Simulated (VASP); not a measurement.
# Te4Pt3 (R-3m) in VASP: single point with r2SCAN

Aim: the single point of Te4Pt3 with r2SCAN.

Program: VASP 6.6.1. These are calculated values, not measurements. Logs are shortened: lines on timing, memory, paths and dates and some standing lists are left out, and cuts for length are marked.

## Step 1: The cell of the first run

It takes space group R-3m (No. 166, trigonal). The conventional cell has a = 3.988 Å, b = 3.988 Å, c = 35.390 Å, α = 90.00°, β = 90.00°, γ = 120.00°. Te (site symmetry 3m) has 6 Pt at 2.64 to 3.59 Å and 3 Te at 3.42 Å within 3.6 Å. Within 3.6 Å of Te (site symmetry 3m) lie 3 Pt at 2.67 Å and 6 Te at 3.42 to 3.56 Å. Pt (site symmetry -3m) has 6 Te at 2.67 Å within 3.5 Å. Within 3.6 Å of Pt (site symmetry 3m) lie 6 Te at 2.64 to 3.59 Å and 3 Pt at 2.73 Å.

## Step 2: Single point, r2SCAN

POSCAR

```
Te4Pt3
1.0
    1.9940000000      1.1512364368     11.7966666667
   -1.9940000000      1.1512364368     11.7966666667
    0.0000000000     -2.3024728735     11.7966666667
Te Pt
4 3
Direct
    0.4430000000      0.4430000000      0.4430000000
    0.5570000000      0.5570000000      0.5570000000
    0.2950000000      0.2950000000      0.2950000000
    0.7050000000      0.7050000000      0.7050000000
    0.0000000000      0.0000000000      0.0000000000
    0.1460000000      0.1460000000      0.1460000000
    0.8540000000      0.8540000000      0.8540000000
```

INCAR.step1

```
PREC = Accurate
ENCUT = 550
ISMEAR = 0
SIGMA = 0.1
LREAL = False
LASPH = True
NELM = 120
NBANDS = 36
GGA = PE
ALGO = Normal
EDIFF = 1E-5
LWAVE = True
LCHARG = False
GGA_COMPAT = False
KPAR = 8
```

INCAR.step2

```
PREC = Accurate
ENCUT = 550
EDIFF = 1E-6
ISMEAR = 0
SIGMA = 0.1
LREAL = False
LASPH = True
NELM = 120
ALGO = Normal
ISIF = 2
LWAVE = False
LCHARG = False
METAGGA = R2SCAN
LMIXTAU = True
NBANDS = 36
ISTART = 1
GGA_COMPAT = False
KPAR = 8
```

KPOINTS

```
regular mesh
0
Gamma
  6 6 6
```

Potentials or basis: VASP PAW PBE potentials, release 64 (Te, Pt).

Run with:

```
cat potpaw_PBE.64/Te/POTCAR potpaw_PBE.64/Pt/POTCAR > POTCAR
cp INCAR.step1 INCAR
mpirun -np 8 vasp_std > vasp.out
cp INCAR.step2 INCAR
mpirun -np 8 vasp_std > vasp.out
```

OUTCAR:

```text
PREC = Accurate
   ENCUT = 550
   EDIFF = 1E-6
   ISMEAR = 0
   LREAL = False
   LASPH = True
   NELM = 120
   ISIF = 2
   METAGGA = R2SCAN
   ISTART = 1

 ion  position               nearest neighbor table
   1  0.443  0.443  0.443-   6 2.64   6 2.64   6 2.64   4 3.42   4 3.42   4 3.42   7 3.59   7 3.59
                             7 3.59
   2  0.557  0.557  0.557-   7 2.64   7 2.64   7 2.64   3 3.42   3 3.42   3 3.42   6 3.59   6 3.59
                             6 3.59
   3  0.295  0.295  0.295-   5 2.67   5 2.67   5 2.67   2 3.42   2 3.42   2 3.42   4 3.56   4 3.56
                             4 3.56
   4  0.705  0.705  0.705-   5 2.67   5 2.67   5 2.67   1 3.42   1 3.42   1 3.42   3 3.56   3 3.56
                             3 3.56
   5  0.000  0.000  0.000-   4 2.67   3 2.67   4 2.67   4 2.67   3 2.67   3 2.67
   6  0.146  0.146  0.146-   1 2.64   1 2.64   1 2.64   7 2.73   7 2.73   7 2.73   2 3.59   2 3.59
                             2 3.59
   7  0.854  0.854  0.854-   2 2.64   2 2.64   2 2.64   6 2.73   6 2.73   6 2.73   1 3.59   1 3.59
                             1 3.59

  LATTYP: Found a trigonal (rhomboedric) cell.
 ALAT       =    12.0192647770
 COS(alpha) =     0.9449541606

  Lattice vectors:

 A1 = (   1.9940000000,   1.1512364368,  11.7966666667)
 A2 = (  -1.9940000000,   1.1512364368,  11.7966666667)
 A3 = (   0.0000000000,  -2.3024728735,  11.7966666667)

Analysis of symmetry for initial positions (statically):
=====================================================================
 Subroutine PRICEL returns:
 Original cell was already a primitive cell.

 Routine SETGRP: Setting up the symmetry group for a
 trigonal (rhombohedral) supercell.

 Subroutine GETGRP returns: Found 12 space group operations
 (whereof 12 operations were pure point group operations)
 out of a pool of 12 trial point group operations.

The static configuration has the point symmetry D_3d.

Analysis of symmetry for dynamics (positions and initial velocities):
=====================================================================
 Subroutine PRICEL returns:
 Original cell was already a primitive cell.

 Routine SETGRP: Setting up the symmetry group for a
 trigonal (rhombohedral) supercell.

 Subroutine GETGRP returns: Found 12 space group operations
 (whereof 12 operations were pure point group operations)
 out of a pool of 12 trial point group operations.

The dynamic configuration has the point symmetry D_3d.

 Subroutine INISYM returns: Found 12 space group operations
 (whereof 12 operations are pure point group operations),
 and found     1 'primitive' translations

----------------------------------------------------------------------------------------

                                     Primitive cell

  volume of cell :     162.4801

  direct lattice vectors                    reciprocal lattice vectors
     1.994000000  1.151236437 11.796666667     0.250752257  0.144771883  0.028256570
    -1.994000000  1.151236437 11.796666667    -0.250752257  0.144771883  0.028256570
     0.000000000 -2.302472874 11.796666667     0.000000000 -0.289543766  0.028256570

  length of vectors
    12.019264777 12.019264777 12.019264777     0.290919278  0.290919278  0.290919278

  position of ions in fractional coordinates (direct lattice)
     0.443000000  0.443000000  0.443000000
     0.557000000  0.557000000  0.557000000
     0.295000000  0.295000000  0.295000000
     0.705000000  0.705000000  0.705000000
     0.000000000  0.000000000  0.000000000
     0.146000000  0.146000000  0.146000000
     0.854000000  0.854000000  0.854000000

  ion indices of the primitive-cell ions
   primitive index   ion index
                 1           1
                 2           2
                 3           3
                 4           4
                 5           5
                 6           6
                 7           7

----------------------------------------------------------------------------------------

 KPOINTS: regular mesh

Automatic generation of k-mesh.
 Grid dimensions read from file:
 generate k-points for:    6    6    6

 Generating k-lattice:

  Cartesian coordinates                     Fractional coordinates (reciprocal lattice)
     0.041792043  0.024128647  0.004709428     0.166666667 -0.000000000  0.000000000
    -0.041792043  0.024128647  0.004709428    -0.000000000  0.166666667  0.000000000
     0.000000000 -0.048257294  0.004709428     0.000000000  0.000000000  0.166666667

  Length of vectors
     0.048486546  0.048486546  0.048486546

  Shift w.r.t. Gamma in fractional coordinates (k-lattice)
     0.000000000  0.000000000  0.000000000

 Subroutine IBZKPT returns following result:
 ===========================================

 Found     32 irreducible k-points:

 Following reciprocal coordinates:
            Coordinates               Weight
  0.000000  0.000000  0.000000      1.000000
  0.166667  0.000000  0.000000      6.000000
  0.333333  0.000000  0.000000      6.000000
  0.500000  0.000000 -0.000000      3.000000
  0.166667  0.166667  0.000000      6.000000
  0.333333  0.166667 -0.000000     12.000000
[... 16 lines left out ...]
  0.500000  0.500000  0.166667      6.000000
 -0.333333  0.500000  0.166667     12.000000
 [... further k-points ...]
   k-points           NKPTS =     32   k-points in BZ     NKDIM =     32   number of bands    NBANDS=     36
   number of dos      NEDOS =    301   number of ions     NIONS =      7
   total plane-waves  NPLWV = 884736
   dimension x,y,z NGX =    96 NGY =   96 NGZ =   96
   dimension x,y,z NGXF=   192 NGYF=  192 NGZF=  192
   ions per type =               4   3
   NGX,Y,Z   is equivalent  to a cutoff of  13.28, 13.28, 13.28 a.u.
   NGXF,Y,Z  is equivalent  to a cutoff of  26.56, 26.56, 26.56 a.u.
 SYSTEM =  unknown system
   PREC   = accura    normal or accurate (medium, high low for compatibility)
   ISTART =      1    job   : 0-new  1-cont  2-samecut
   ICHARG =      0    charge: 1-file 2-atom 10-const
   ISPIN  =      1    spin polarized calculation?
   LNONCOLLINEAR =      F non collinear calculations
   LSORBIT =      F    spin-orbit coupling
   LASPH  =      T    aspherical Exc in radial PAW
   ENCUT  =  550.0 eV  40.42 Ry    6.36 a.u.  22.98 22.98 22.98*2*pi/ulx,y,z
   NELM   =    120;   NELMIN=  2; NELMDL=  0     # of ELM steps
   EDIFF  = 0.1E-05   stopping-criterion for ELM
   LREAL  =      F    real-space projection
   EDIFFG = 0.1E-04   stopping-criterion for IOM
   NSW    =      0    number of steps for IOM
   IBRION =     -1    ionic relax: 0-MD 1-quasi-New 2-CG
   NFREE  =      0    steps in history (QN), initial steepest desc. (CG)
   ISIF   =      2    stress and relaxation
   ISYM   =      2    0-nonsym 1-usesym 2-fastsym
   POTIM  = 0.5000    time-step for ionic-motion
   TEBEG  =    0.0;   TEEND  =   0.0 temperature during run
   PSTRESS=    0.0 pullay stress
   NELECT =      54.0000    total number of electrons
   NUPDOWN=      -1.0000    fix difference up-down
   EMIN   =  10.00;   EMAX   =-10.00  energy-range for DOS
   EFERMI =   0.00;   METHOD = LEGACY
   ISMEAR =     0;   SIGMA  =   0.10  broadening in eV -4-tet -1-fermi 0-gaus
   EFERMI_NEDOS =   21; number of points for ismear=-14 and -15
   IALGO  =     38    algorithm
   IMIX   =      4    mixing-type and parameters
     AMIX     =   0.40;   BMIX     =  1.00
     AMIX_MAG =   1.60;   BMIX_MAG =  1.00
  volume/ion in A,a.u.               =      23.21       156.64
  Fermi-wavevector in a.u.,A,eV,Ry     =   1.133982  2.142914 17.495926  1.285914
  Thomas-Fermi vector in A             =   2.270685
   LORBIT       =      0    0 simple, 1 ext, 2 COOP (PROOUT), +10 PAW based schemes
   METAGGA = R2SCAN    functional components
   LHFCALC =     F    Hartree Fock is set to
   AEXX    =    0.0000 exact exchange contribution
   IVDW    =     0    specifies the selected vdW correction
   LEPSILON=     F    determine dielectric tensor
   LRPA    =     F    only Hartree local field effects (RPA)
 non-spin polarized calculation
 Gauss-broadening in eV      SIGMA  =   0.10
  energy-cutoff  :      550.00
  volume of cell :      162.48
 maximum number of plane-waves:      4821
 NGX is ok and might be reduce to    96

 number of electron      53.9999998 magnetization

 Free energy of the ion-electron system (eV)
  ---------------------------------------------------
  ext. energy  EPLUGINS =         0.00000000
  ---------------------------------------------------
  free energy    TOTEN  =      -259.02113843 eV

  energy without entropy =     -259.00958625  energy(sigma->0) =     -259.01536234

 E-fermi :   8.4716     XC(G=0): -11.4518

 val. band max:        8.4384263274   @ k =   0.5000   0.3333  -0.0000
 cond. band min:       8.4899368243   @ k =   0.5000   0.5000   0.5000
 fundamental gap:      0.0515104968
 Fermi energy:         8.4715506602

 k-point     1 :       0.0000    0.0000    0.0000
  band No.  band energies     occupation
      1      -5.9181      2.00000
      2      -4.7212      2.00000
      3      -4.6107      2.00000
      4      -2.9147      2.00000
      5       1.3765      2.00000
      6       2.5112      2.00000
[... 28 lines left out ...]
     35      13.9200      0.00000
     36      14.5757      0.00000

 k-point     2 :       0.1667    0.0000    0.0000
  band No.  band energies     occupation
      1      -5.5988      2.00000
      2      -4.5514      2.00000
      3      -4.3256      2.00000
      4      -2.9618      2.00000
      5       1.6979      2.00000
      6       2.2986      2.00000
[... 28 lines left out ...]
     35      14.3054      0.00000
     36      14.7676      0.00000
[... 817 lines left out ...]
     35      13.9271      0.00000
     36      14.7093      0.00000

 k-point    24 :      -0.3333    0.5000    0.1667
  band No.  band energies     occupation
      1      -4.1082      2.00000
      2      -3.8621      2.00000
      3      -3.4078      2.00000
      4      -3.2882      2.00000
      5       1.5766      2.00000
      6       1.9653      2.00000
[... 28 lines left out ...]
     35      14.4669      0.00000
     36      14.5387      0.00000

 [... further k-points ...]

------------------------ aborting loop because EDIFF is reached ----------------------------------------

  FORCE on cell =-STRESS in cart. coord.  units (eV):
  Direction    XX          YY          ZZ          XY          YZ          ZX
  --------------------------------------------------------------------------------------
  -------------------------------------------------------------------------------------
  Total        1.5361564      1.5361564      1.8652036      0.0000000      0.0000000      0.0000000
  in kB       15.1476683     15.1476683     18.3923234      0.0000000      0.0000000      0.0000000
  external PRESSURE =      16.2292200 kB  Pullay stress =       0.0000000 kB

 VOLUME and BASIS-vectors are now :
 -----------------------------------------------------------------------------
  energy-cutoff  :      550.00
  volume of cell :      162.48
      direct lattice vectors                 reciprocal lattice vectors
     1.994000000  1.151236437 11.796666667     0.250752257  0.144771883  0.028256570
    -1.994000000  1.151236437 11.796666667    -0.250752257  0.144771883  0.028256570
     0.000000000 -2.302472874 11.796666667     0.000000000 -0.289543766  0.028256570

 POSITION                                       TOTAL-FORCE (eV/Angst)
 -----------------------------------------------------------------------------------
      0.00000      0.00000     15.67777         0.000000      0.000000      0.770973
      0.00000      0.00000     19.71223         0.000000     -0.000000     -0.770973
      0.00000      0.00000     10.44005         0.000000     -0.000000     -0.128677
      0.00000      0.00000     24.94995         0.000000      0.000000      0.128677
      0.00000      0.00000      0.00000         0.000000     -0.000000      0.000000
      0.00000      0.00000      5.16694         0.000000     -0.000000     -0.354674
      0.00000      0.00000     30.22306         0.000000      0.000000      0.354674
 -----------------------------------------------------------------------------------
    total drift:                                0.000000     -0.000000      0.000000

  FREE ENERGIE OF THE ION-ELECTRON SYSTEM (eV)
  ---------------------------------------------------
  free  energy   TOTEN  =      -259.0211384312 eV

  energy  without entropy=     -259.0095862453  energy(sigma->0) =     -259.01536234
```

Run time: 15 min. Hardware: 8 MPI ranks of Intel Xeon 6975P-C (Granite Rapids), shared host; peak memory 1.9 GiB.

Results:

```
Free energy            : -259.0211 eV
Pressure               : 1.6 GPa
Largest force          : 0.771 eV/Å
Band gap on the k mesh : zero (bands 27 and 28 overlap by 2.18 eV)
```

Forces in eV/Å, atoms in the order of the input:
```
Te   0.000  0.000  0.771
Te   0.000  0.000 -0.771
Te   0.000  0.000 -0.129
Te   0.000  0.000  0.129
Pt   0.000  0.000  0.000
Pt   0.000  0.000 -0.355
Pt   0.000  0.000  0.355
```

Levels at points of the mesh, in eV from the Fermi level:
```tsv
k point	band 24	band 25	band 26	band 27	band 28	band 29	band 30	band 31
(0.00, 0.00, 0.00)	-0.76	0.58	0.58	1.26	2.11	2.11	2.23	2.23
(0.50, 0.00, 0.00)	-2.45	-1.80	-1.51	-0.94	-0.61	0.95	1.77	1.83
(0.50, 0.50, 0.00)	-2.25	-1.80	-1.71	-1.24	0.07	0.89	1.45	2.76
(0.50, 0.50, 0.50)	-0.64	0.02	0.84	0.84	1.43	1.43	2.75	2.75
```

Caveat: the PAW data sets were made with another functional, which shifts forces and pressure a little; spin-orbit coupling is left out, which moves the levels of the heavy elements.

The gap in the log of VASP goes by the Fermi energy; the results here count the filled bands.